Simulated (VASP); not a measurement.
Runs of VASP 6.6.1 on KI. The structure is that of space group P6_3/mmc (No. 194), or close to it. The cells are those of the table. 

| cell | gap on the mesh (eV) | pressure (GPa) |
| --- | --- | --- |
| a = 4.799, b = 4.799, c = 8.415 Å, angles 90.0, 90.0, 120.0°, 4 atoms | (b) | 0.9 |
| a = 4.850, b = 4.850, c = 8.504 Å, angles 90.0, 90.0, 120.0°, 4 atoms | (a) | 0.4 |
| a = 4.899, b = 4.899, c = 8.591 Å, angles 90.0, 90.0, 120.0°, 4 atoms | (c) | 0.0 |
| a = 4.948, b = 4.948, c = 8.676 Å, angles 90.0, 90.0, 120.0°, 4 atoms | 4.42 | -0.3 |

Alike in all rows: task single point; level r2SCAN; potentials or basis VASP PAW PBE potentials, release 64 (K_sv, I); no spin polarisation; k mesh 6 × 6 × 4; cutoff (eV) 520; smearing gaussian 0.01 eV.

Q: Estimate the missing entries.

A: (a) 4.57; (b) 4.65; (c) 4.49.

Caveats: the PAW data sets were made with another functional, which shifts forces and pressure a little; spin-orbit coupling is left out, which moves the levels of the heavy elements.

A k mesh can miss the band edges, and the runs leave out spin-orbit coupling on I.

Run times: 4 timed runs behind this (r2SCAN single point; inputs of 4 atoms) needed 8.5 to 14 min of wall time each, on one MPI rank of AMD EPYC 7R13 (Zen 3). Launch command: `mpirun -np 1 vasp_std > vasp.out`. The hosts were shared with other jobs, which can slow a run.
